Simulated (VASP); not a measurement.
## TiSn2Te4: single point with PBE

The system is TiSn2Te4.

```
CELL_PARAMETERS angstrom
4.48446 2.58911 3.85506
-4.48446 2.58911 3.85506
0.00000 -5.17821 3.85506
ATOMIC_POSITIONS crystal
Ti 0.00000 0.00000 0.00000
Sn 0.26579 0.26579 0.26579
Sn 0.73421 0.73421 0.73421
Te 0.50000 0.50000 0.50000
Te 0.00000 0.00000 0.50000
Te 0.50000 0.00000 0.00000
Te 0.00000 0.50000 0.00000
```

The cell was generated, and may not be a known phase.

```yaml
Program: VASP 6.6.1
Task: single point
Functional: PBE
Potentials_or_basis: VASP PAW PBE potentials, release 64 (Ti_sv, Sn_d, Te)
Cutoff: 500 eV
k_mesh: 3 × 3 × 3
Occupations: gaussian, width 0.2 eV
Spin: no spin polarisation
Dipole_correction: no
Further_INCAR_settings: ALGO = Normal; EDIFF = 1e-06; NBANDS = 41
```

```
Pressure               : 0.1 GPa
Largest force          : 0.055 eV/Å
Band gap on the k mesh : zero (bands 32 and 33 overlap by 0.37 eV)
```

Forces in eV/Å, atoms in the order of the input:
```
Ti   0.000  0.000  0.000
Sn   0.000  0.000  0.055
Sn   0.000  0.000 -0.055
Te   0.000  0.000  0.000
Te   0.000  0.000  0.000
Te   0.000  0.000  0.000
Te   0.000  0.000  0.000
```

Stress tensor (GPa, compression positive):
```
0.05 0.00 0.00
0.00 0.05 0.00
0.00 0.00 0.25
```

Levels at points of the mesh, in eV from the Fermi level:
```csv
k point,band 30,band 31,band 32,band 33,band 34,band 35
"(0.00, 0.00, 0.00)",-0.96,-0.39,-0.39,-0.17,-0.17,0.17
```

It took 66 s on 1 thread of Intel Xeon 8481C, with other jobs on the host, peak memory 0.36 GiB.

Caveat: spin-orbit coupling is left out, which moves the levels of the heavy elements.
